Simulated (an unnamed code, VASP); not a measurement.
**La3Hf: VASP beside the unnamed code**

The input INCAR:

```
PREC = Accurate
ENCUT = 520
EDIFF = 1E-7
ISMEAR = -1
SIGMA = 0.05
LREAL = False
LASPH = True
NELM = 60
ALGO = Fast
ISIF = 2
LWAVE = False
LCHARG = True
GGA = PE
LELF = True
LVHAR = True
NBANDS = 30
```

The input KPOINTS:

```
regular mesh
0
Gamma
  5 5 5
```

Contents of POSCAR:

```
La3Hf
1.0
    5.0451320000      0.0000000000      0.0000000000
    0.0000000000      5.0451320000      0.0000000000
    0.0000000000      0.0000000000      5.0451320000
Hf La
1 3
Direct
    0.0030230000      0.0023620000     -0.0011200000
    0.4984000000      0.4945340000     -0.0088690000
    0.5040860000      0.0109770000      0.5004810000
   -0.0084840000      0.4939430000      0.4914090000
```

The input input.yaml:

```yaml
crystal:
  lattice:
    - [5.045132, 0.0, 0.0]
    - [0.0, 5.045132, 0.0]
    - [0.0, 0.0, 5.045132]
  atoms:
    - { symbol: Hf, position: [0.003023, 0.002362, -0.00112] }
    - { symbol: La, position: [0.4984, 0.494534, -0.008869] }
    - { symbol: La, position: [0.504086, 0.010977, 0.500481] }
    - { symbol: La, position: [-0.008484, 0.493943, 0.491409] }
hamiltonian:
  xc: pbe
  pseudopotentials: { kind: paw }
kpoints:
  mp_grid: { grid: [5, 5, 5] }
scf:
  occupations: { method: fermi_dirac, width: 0.05 }
output:
  forces: true
  stress: true
  eigenvalues: true
```

Change from the starting cell: atoms moved at random, drawn with an rms of 0.05 Å.

Alike in both runs: task single point; functional PBE; k mesh 5 × 5 × 5; occupations fermi-dirac, width 0.05 eV; no spin polarisation.

|  | VASP | unnamed code |
| --- | --- | --- |
| version | VASP 6.6.1 | unnamed code |
| potentials or method | VASP PAW PBE potentials, release 64 (Hf_pv, La) | unnamed-code PAW |
| plane-wave cutoff (eV) | 520 | 420 |
| valence electrons in the cell | 43 | 59 |

|  | VASP | unnamed code | unnamed code less VASP |
| --- | --- | --- | --- |
| gap on the k mesh at the Fermi level (eV) | none | none | - |
| pressure (GPa) | 0.0 | 0.0 | +0.01 |
| rms of the force components (eV/Å) | 0.140 | 0.140 | 0.0000 |

Atom by atom the forces differ by 0.001 eV/Å (rms over components). A gap of «none» marks a metal or a gap that the smearing closes. VASP's potentials hold 43 valence electrons a cell and the unnamed code's 59, so a difference there can come from the potentials and not from the codes.

Spin-orbit coupling is off throughout.

How long it took:

- unnamed code: 18 s of wall time on 2 threads of an Arm Neoverse V1, started by `dft run input.yaml --threads 2 --pin off --max-ram 5120MiB --backend cpu --events-out ev --progress --plain --runs-dir out`.

Each run was timed once on a shared host, so it is rough. A time includes anything else that the run computed. The unnamed code was a development build. These times show the scale of the cost.
